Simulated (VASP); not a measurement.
# Al (P-3m1) in VASP: further runs

The runs below take Al through single point, with PBEsol.

All numbers are computed with VASP 6.6.1; they aren't measurements. Logs are shortened: lines on timing, memory, paths and dates and some standing lists are left out, and cuts for length are marked.

### 1 The cell of the first run

The structure is trigonal, space group P-3m1 (No. 164). Conventional cell: a = 2.862 Å, b = 2.862 Å, c = 13.723 Å, α = 90.00°, β = 90.00°, γ = 120.00°. Al (site symmetry 3m) has 12 Al at 2.62 to 2.86 Å within 3.5 Å. Within 3.8 Å of Al (site symmetry 3m) lie 12 Al at 2.86 Å. Al (site symmetry 3m) has 12 Al at 2.86 Å within 3.8 Å.

### 2 Single point, PBEsol (the distance across one plane changed)

Contents of INCAR:

```
SYSTEM = Al
PREC = Accurate ; ENCUT = 520
EDIFF = 1E-6 ; ISMEAR = 0
SIGMA = 0.15 ; LREAL = .FALSE.
LASPH = .TRUE. ; NELM = 100
ALGO = Fast ; ISIF = 2
LWAVE = .FALSE. ; LCHARG = .FALSE.
GGA = PS ; NBANDS = 18
```

Contents of KPOINTS:

```
regular mesh
0
G
  19 19 4
  0 0 0
```

Contents of POSCAR:

```
Al
1.0
    2.0239800000     -2.0239800000      0.0000000000
    2.0239800000      0.0000000000     -2.0239800000
    7.9227149192      7.9227149192      7.9227149192
Al
6
Direct
    0.6666666667      0.6666666667      0.0851381218
    0.0000000000      0.0000000000      0.9366896504
    0.3333333333      0.3333333333      0.2554484275
    0.6666666667      0.6666666667      0.5960690390
    0.0000000000      0.0000000000      0.4257587333
    0.3333333333      0.3333333333      0.7663793447
```

Potentials or basis: VASP PAW PBE potentials, release 64 (Al).

The run is started by

```console
$ cat potpaw_PBE.64/Al/POTCAR > POTCAR
$ mpirun -np 1 vasp_std > vasp.out
```

OUTCAR:

```text
SYSTEM = Al
   PREC = Accurate
   ENCUT = 520
   EDIFF = 1E-6
   ISMEAR = 0
   LREAL = .FALSE.
   LASPH = .TRUE.
   NELM = 100
   ISIF = 2
   GGA = PS

 ion  position               nearest neighbor table
   1  0.667  0.667  0.085-   2 2.62   2 2.62   2 2.62   3 2.86   3 2.86   3 2.86
   2  0.000  0.000  0.937-   1 2.62   1 2.62   1 2.62   6 2.86   6 2.86   6 2.86
   3  0.333  0.333  0.255-   1 2.86   1 2.86   1 2.86   5 2.86   5 2.86   5 2.86
   4  0.667  0.667  0.596-   6 2.86   6 2.86   5 2.86   5 2.86   5 2.86   6 2.86
   5  0.000  0.000  0.426-   4 2.86   4 2.86   4 2.86   3 2.86   3 2.86   3 2.86
   6  0.333  0.333  0.766-   2 2.86   4 2.86   4 2.86   2 2.86   2 2.86   4 2.86

  LATTYP: Found a hexagonal cell.
 ALAT       =     2.8623399660
 C/A-ratio  =     4.7941701325

  Lattice vectors:

 A1 = (  -2.0239800000,   0.0000000000,   2.0239800000)
 A2 = (   2.0239800000,  -2.0239800000,  -0.0000000000)
 A3 = (   7.9227149192,   7.9227149192,   7.9227149192)

Analysis of symmetry for initial positions (statically):
=====================================================================
 Subroutine PRICEL returns:
 Original cell was already a primitive cell.

 Routine SETGRP: Setting up the symmetry group for a
 hexagonal supercell.

 Subroutine GETGRP returns: Found 12 space group operations
 (whereof  6 operations were pure point group operations)
 out of a pool of 24 trial point group operations.

The static configuration has the point symmetry C_3v.
 The point group associated with its full space group is D_3d.

Analysis of symmetry for dynamics (positions and initial velocities):
=====================================================================
 Subroutine PRICEL returns:
 Original cell was already a primitive cell.

 Routine SETGRP: Setting up the symmetry group for a
 hexagonal supercell.

 Subroutine GETGRP returns: Found 12 space group operations
 (whereof  6 operations were pure point group operations)
 out of a pool of 24 trial point group operations.

The dynamic configuration has the point symmetry C_3v.
 The point group associated with its full space group is D_3d.

 Subroutine INISYM returns: Found 12 space group operations
 (whereof  6 operations are pure point group operations),
 and found     1 'primitive' translations

----------------------------------------------------------------------------------------

                                     Primitive cell

  volume of cell :      97.3661

  direct lattice vectors                    reciprocal lattice vectors
     2.023980000 -2.023980000  0.000000000     0.164692009 -0.329384019  0.164692009
     2.023980000  0.000000000 -2.023980000     0.164692009  0.164692009 -0.329384019
     7.922714919  7.922714919  7.922714919     0.042073120  0.042073120  0.042073120

  length of vectors
     2.862339966  2.862339966 13.722544774     0.403411388  0.403411388  0.072872781

  position of ions in fractional coordinates (direct lattice)
     0.666666667  0.666666667  0.085138122
     0.000000000  0.000000000  0.936689650
     0.333333333  0.333333333  0.255448427
     0.666666667  0.666666667  0.596069039
     0.000000000  0.000000000  0.425758733
     0.333333333  0.333333333  0.766379345

  ion indices of the primitive-cell ions
   primitive index   ion index
                 1           1
                 2           2
                 3           3
                 4           4
                 5           5
                 6           6

----------------------------------------------------------------------------------------

 KPOINTS: regular mesh

Automatic generation of k-mesh.
 Grid dimensions read from file:
 generate k-points for:   19   19    4

 Generating k-lattice:

  Cartesian coordinates                     Fractional coordinates (reciprocal lattice)
     0.008668000 -0.017336001  0.008668000     0.052631579  0.000000000  0.000000000
     0.008668000  0.008668000 -0.017336001     0.000000000  0.052631579  0.000000000
     0.010518280  0.010518280  0.010518280     0.000000000  0.000000000  0.250000000

  Length of vectors
     0.021232178  0.021232178  0.018218195

  Shift w.r.t. Gamma in fractional coordinates (k-lattice)
     0.000000000  0.000000000  0.000000000

 Subroutine IBZKPT returns following result:
 ===========================================

 Found    150 irreducible k-points:

 Following reciprocal coordinates:
            Coordinates               Weight
  0.000000  0.000000  0.000000      1.000000
  0.052632  0.000000  0.000000      6.000000
  0.105263  0.000000  0.000000      6.000000
  0.157895  0.000000  0.000000      6.000000
  0.210526  0.000000  0.000000      6.000000
  0.263158  0.000000  0.000000      6.000000
[... 16 lines left out ...]
  0.368421  0.105263 -0.000000     12.000000
  0.421053  0.105263  0.000000     12.000000
 [... further k-points ...]
   k-points           NKPTS =    150   k-points in BZ     NKDIM =    150   number of bands    NBANDS=     18
   number of dos      NEDOS =    301   number of ions     NIONS =      6
   total plane-waves  NPLWV =  62208
   dimension x,y,z NGX =    24 NGY =   24 NGZ =  108
   dimension x,y,z NGXF=    48 NGYF=   48 NGZF=  216
   ions per type =               6
   NGX,Y,Z   is equivalent  to a cutoff of  13.94, 13.94, 13.08 a.u.
   NGXF,Y,Z  is equivalent  to a cutoff of  27.88, 27.88, 26.17 a.u.
 SYSTEM =  Al
   PREC   = accura    normal or accurate (medium, high low for compatibility)
   ISTART =      0    job   : 0-new  1-cont  2-samecut
   ICHARG =      2    charge: 1-file 2-atom 10-const
   ISPIN  =      1    spin polarized calculation?
   LNONCOLLINEAR =      F non collinear calculations
   LSORBIT =      F    spin-orbit coupling
   LASPH  =      T    aspherical Exc in radial PAW
   ENCUT  =  520.0 eV  38.22 Ry    6.18 a.u.   5.32  5.32 25.51*2*pi/ulx,y,z
   NELM   =    100;   NELMIN=  2; NELMDL= -5     # of ELM steps
   EDIFF  = 0.1E-05   stopping-criterion for ELM
   LREAL  =      F    real-space projection
   EDIFFG = 0.1E-04   stopping-criterion for IOM
   NSW    =      0    number of steps for IOM
   IBRION =     -1    ionic relax: 0-MD 1-quasi-New 2-CG
   NFREE  =      0    steps in history (QN), initial steepest desc. (CG)
   ISIF   =      2    stress and relaxation
   ISYM   =      2    0-nonsym 1-usesym 2-fastsym
   POTIM  = 0.5000    time-step for ionic-motion
   TEBEG  =    0.0;   TEEND  =   0.0 temperature during run
   PSTRESS=    0.0 pullay stress
   NELECT =      18.0000    total number of electrons
   NUPDOWN=      -1.0000    fix difference up-down
   EMIN   =  10.00;   EMAX   =-10.00  energy-range for DOS
   EFERMI =   0.00;   METHOD = LEGACY
   ISMEAR =     0;   SIGMA  =   0.15  broadening in eV -4-tet -1-fermi 0-gaus
   EFERMI_NEDOS =   21; number of points for ismear=-14 and -15
   IALGO  =     68    algorithm
   IMIX   =      4    mixing-type and parameters
     AMIX     =   0.40;   BMIX     =  1.00
     AMIX_MAG =   1.60;   BMIX_MAG =  1.00
  volume/ion in A,a.u.               =      16.23       109.51
  Fermi-wavevector in a.u.,A,eV,Ry     =   0.932602  1.762363 11.833624  0.869747
  Thomas-Fermi vector in A             =   2.059217
   LORBIT       =      0    0 simple, 1 ext, 2 COOP (PROOUT), +10 PAW based schemes
   GGA     = PS    functional components
   LHFCALC =     F    Hartree Fock is set to
   AEXX    =    0.0000 exact exchange contribution
   IVDW    =     0    specifies the selected vdW correction
   LEPSILON=     F    determine dielectric tensor
   LRPA    =     F    only Hartree local field effects (RPA)
 non-spin polarized calculation
 RMM-DIIS sequential band-by-band and
 Gauss-broadening in eV      SIGMA  =   0.15
  energy-cutoff  :      520.00
  volume of cell :       97.37
 maximum number of plane-waves:      2656
 NGX is ok and might be reduce to    24

 number of electron      18.0000000 magnetization

 Free energy of the ion-electron system (eV)
  ---------------------------------------------------
  ext. energy  EPLUGINS =         0.00000000
  ---------------------------------------------------
  free energy    TOTEN  =       -24.42280947 eV

  energy without entropy =      -24.39424581  energy(sigma->0) =      -24.40852764

 E-fermi :   8.1159     XC(G=0): -10.3135

 val. band max:        8.1096883015   @ k =   0.3684   0.0000   0.5000
 cond. band min:       8.1191953870   @ k =   0.3158   0.3684   0.2500
 fundamental gap:      0.0095070855
 Fermi energy:         8.1159284572

 k-point     1 :       0.0000    0.0000    0.0000
  band No.  band energies     occupation
      1      -3.2075      2.00000
      2      -2.4484      2.00000
      3      -2.2045      2.00000
      4      -0.1089      2.00000
      5       0.1044      2.00000
      6       3.6043      2.00000
[... 10 lines left out ...]
     17      19.1721      0.00000
     18      19.2485      0.00000

 k-point     2 :       0.0526    0.0000    0.0000
  band No.  band energies     occupation
      1      -3.1409      2.00000
      2      -2.3820      2.00000
      3      -2.1382      2.00000
      4      -0.0437      2.00000
      5       0.1696      2.00000
      6       3.6657      2.00000
[... 10 lines left out ...]
     17      18.4556      0.00000
     18      18.8697      0.00000

 k-point     3 :       0.1053    0.0000    0.0000
  band No.  band energies     occupation
      1      -2.9413      2.00000
      2      -2.1833      2.00000
      3      -1.9394      2.00000
      4       0.1516      2.00000
      5       0.3649      2.00000
      6       3.8499      2.00000
[... 412 lines left out ...]
 k-point    23 :       0.3684    0.1053   -0.0000
  band No.  band energies     occupation
      1      -0.6337      2.00000
      2       0.1145      2.00000
      3       0.3591      2.00000
      4       2.4063      2.00000
      5       2.6189      2.00000
      6       5.9679      2.00000
[... 10 lines left out ...]
     17      12.4568      0.00000
     18      14.3396      0.00000

 k-point    24 :       0.4211    0.1053    0.0000
  band No.  band energies     occupation
      1       0.2134      2.00000
      2       0.9579      2.00000
      3       1.2028      2.00000
      4       3.2291      2.00000
      5       3.4408      2.00000
      6       6.2020      2.00000
[... 10 lines left out ...]
     17      12.6079      0.00000
     18      12.8713      0.00000

 [... further k-points ...]

------------------------ aborting loop because EDIFF is reached ----------------------------------------

  FORCE on cell =-STRESS in cart. coord.  units (eV):
  Direction    XX          YY          ZZ          XY          YZ          ZX
  --------------------------------------------------------------------------------------
  -------------------------------------------------------------------------------------
  Total        0.3187024      0.3187024      0.3187024      0.4845046      0.4845046      0.4845046
  in kB        5.2443073      5.2443073      5.2443073      7.9726152      7.9726152      7.9726152
  external PRESSURE =       5.2443073 kB  Pullay stress =       0.0000000 kB

 VOLUME and BASIS-vectors are now :
 -----------------------------------------------------------------------------
  energy-cutoff  :      520.00
  volume of cell :       97.37
      direct lattice vectors                 reciprocal lattice vectors
     2.023980000 -2.023980000  0.000000000     0.164692009 -0.329384019  0.164692009
     2.023980000  0.000000000 -2.023980000     0.164692009  0.164692009 -0.329384019
     7.922714919  7.922714919  7.922714919     0.042073120  0.042073120  0.042073120

 POSITION                                       TOTAL-FORCE (eV/Angst)
 -----------------------------------------------------------------------------------
      3.37317     -0.67479     -0.67479         0.672634      0.672634      0.672634
      7.42113      7.42113      7.42113        -0.672634     -0.672634     -0.672634
      3.37317      1.34919      1.34919        -0.007911     -0.007911     -0.007911
      7.42113      3.37317      3.37317         0.005412      0.005412      0.005412
      3.37317      3.37317      3.37317        -0.005412     -0.005412     -0.005412
      7.42113      5.39715      5.39715         0.007911      0.007911      0.007911
 -----------------------------------------------------------------------------------
    total drift:                               -0.000000     -0.000000     -0.000000

  FREE ENERGIE OF THE ION-ELECTRON SYSTEM (eV)
  ---------------------------------------------------
  free  energy   TOTEN  =       -24.4228094652 eV

  energy  without entropy=      -24.3942458080  energy(sigma->0) =      -24.40852764
```

Wall time 3.2 min (1 thread of AMD EPYC 9R45 (Zen 5), shared host); peak memory 0.32 GiB.

What came out:

* Free energy: -24.4228 eV
* Pressure: 0.5 GPa
* Largest force: 1.165 eV/Å
* Band gap on the k mesh: zero (bands 9 and 10 overlap by 6.03 eV)

Forces on the atoms (eV/Å):
```
Al   0.673  0.673  0.673
Al  -0.673 -0.673 -0.673
Al  -0.008 -0.008 -0.008
Al   0.005  0.005  0.005
Al  -0.005 -0.005 -0.005
Al   0.008  0.008  0.008
```

Levels at points of the mesh, in eV from the Fermi level:
| k point | band 4 | band 5 | band 6 | band 7 | band 8 | band 9 | band 10 | band 11 | band 12 | band 13 |
| --- | --- | --- | --- | --- | --- | --- | --- | --- | --- | --- |
| (0.00, 0.00, 0.00) | -8.22 | -8.01 | -4.51 | -4.13 | 0.78 | 0.91 | 7.17 | 7.19 | 10.31 | 10.31 |
| (0.00, 0.00, 0.50) | -9.35 | -6.49 | -6.31 | -1.98 | -1.81 | 3.84 | 3.93 | 10.33 | 10.33 | 10.49 |

Caveat: the cell differs from its parent crystal (the distance across one plane changed); the PAW data sets were made with another functional, which shifts forces and pressure a little.

(Continued in part 2 of 3.)

The gap in the log of VASP goes by the Fermi energy; the results here count the filled bands.